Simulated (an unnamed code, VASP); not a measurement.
**One calculation of Fe, two programs**

```
Fe
1.0
    -1.35627    1.35627    1.35627
     1.35627   -1.35627    1.35627
     1.35627    1.35627   -1.35627
Fe
1
Cartesian
  0.0000 0.0000 0.0000
```

Alike in both runs: task single point; functional LDA; k mesh 22 × 22 × 22; occupations gaussian, width 0.05 eV; collinear spin.

|  | VASP | unnamed code |
| --- | --- | --- |
| version | VASP 6.6.1 | unnamed code |
| potentials or method | VASP PAW LDA potentials, release 64 (Fe_sv) | scalar-relativistic, plane waves, PAW |
| plane-wave cutoff (eV) | 690 | 420 |
| valence electrons in the cell | 16 | 16 |

```csv
,VASP,unnamed code,unnamed code less VASP
gap on the k mesh at the Fermi level (eV),none,none,-
pressure (GPa),9.2,11.4,+2.22
net moment per atom (μB),1.87,1.91,+0.036
size of the moment on the site where the two differ most (μB),1.84,1.91,+0.065
```

LDA's correlation is that of Perdew and Zunger in VASP and of Perdew and Wang (1992) in the unnamed code. Site moments also hang on the region over which each program counts them. A gap of «none» marks a metal or a gap that the smearing closes.

Run times:

|  | VASP | unnamed code |
| --- | --- | --- |
| wall time | not given | 11 s |
| run on | 1 core | 1 thread |
| processor | Intel Xeon Platinum 8488C (Sapphire Rapids) | Intel Xeon Platinum 8259CL (Skylake/Cascade Lake) |
| launch command | `mpirun -np 1 vasp_std > vasp.out` | `dft run input.yaml --threads 1 --pin off --max-ram 2560MiB --backend cpu --events-out ev --progress --plain --runs-dir out` |

Each time is that of a single run on a shared host, so it is rough. A time includes anything else that the run computed. The unnamed code was a development build.
